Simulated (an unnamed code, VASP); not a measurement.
**WC: VASP beside the unnamed code**

INCAR

```
SYSTEM = WC
PREC = Accurate ; ENCUT = 600
EDIFF = 1E-6 ; ISMEAR = -1
SIGMA = 0.15 ; LREAL = .False.
LASPH = .True. ; NELM = 80
ALGO = Normal ; ISIF = 3
LWAVE = .False. ; LCHARG = .False.
IBRION = 2 ; NSW = 80
EDIFFG = -0.001
```

Contents of KPOINTS:

```
Automatic mesh
0
Gamma
  15 15 12
  0 0 0
```

The input POSCAR:

```
WC
1.0
    2.8842797635      0.0000000000      0.0000000000
   -1.4421398818      2.4978595469      0.0000000000
    0.0000000000      0.0000000000      2.8121000680
W C
1 1
Direct
    0.0000000000      0.0000000000      0.0000000000
    0.6666666667      0.3333333333      0.5000000000
```

Input for the unnamed code:

```yaml
crystal:
  lattice:
    - [2.8842797635, 0.0, 0.0]
    - [-1.4421398818, 2.4978595469, 0.0]
    - [0.0, 0.0, 2.812100068]
  atoms:
    - { symbol: W, position: [0.0, 0.0, 0.0] }
    - { symbol: C, position: [0.6666666667, 0.3333333333, 0.5] }
basis:
  ecutwfc: 420
kpoints:
  mp_grid: { grid: [15, 15, 12] }
hamiltonian:
  xc: lda
  pseudopotentials: { kind: paw, paw: { folder: soft_1 } }
scf:
  occupations: { method: fermi_dirac, width: 0.15 }
output:
  forces: true
  stress: true
  eigenvalues: true
relax:
  adjacent_minimum: "off"
  f_tol: 0.001
  max_steps: 60
  cell: { stress_tol: 0.01 }
```

Alike in both runs: task relaxation of cell and atoms; functional LDA; k mesh 15 × 15 × 12; occupations fermi-dirac, width 0.15 eV; no spin polarisation.

|  | VASP | unnamed code |
| --- | --- | --- |
| version | VASP 6.6.1 | unnamed code |
| potentials or method | VASP PAW LDA potentials, release 64 (W_sv, C), cutoff 600 eV | scalar-relativistic, plane waves, PAW |
| valence electrons in the cell | 18 | 18 |

|  | VASP | unnamed code | unnamed code less VASP |
| --- | --- | --- | --- |
| gap on the k mesh at the Fermi level, each at its own relaxed structure (eV) | none | none | - |
| relaxed volume (Å³/atom) | 10.19 | 10.13 | -0.058 |
| relaxed cell length with the largest relative difference (Å) | 2.817 | 2.812 | -0.0055 |

LDA's correlation is that of Perdew and Zunger in VASP and of Perdew and Wang (1992) in the unnamed code. A gap of «none» marks a metal or a gap that the smearing closes.

Neither program's run includes spin-orbit coupling.

Run times:

- unnamed code: 7.2 s of wall time on 4 threads of an Arm Neoverse V2, started by `dft run input.yaml --threads 4 --pin off --max-ram 10240MiB --backend cpu --events-out ev --progress --plain --runs-dir out`.

Each run was timed once on a host shared with other jobs, which can slow it. The unnamed code's time covers its whole relaxation, of 5 steps. The unnamed code was a development build.
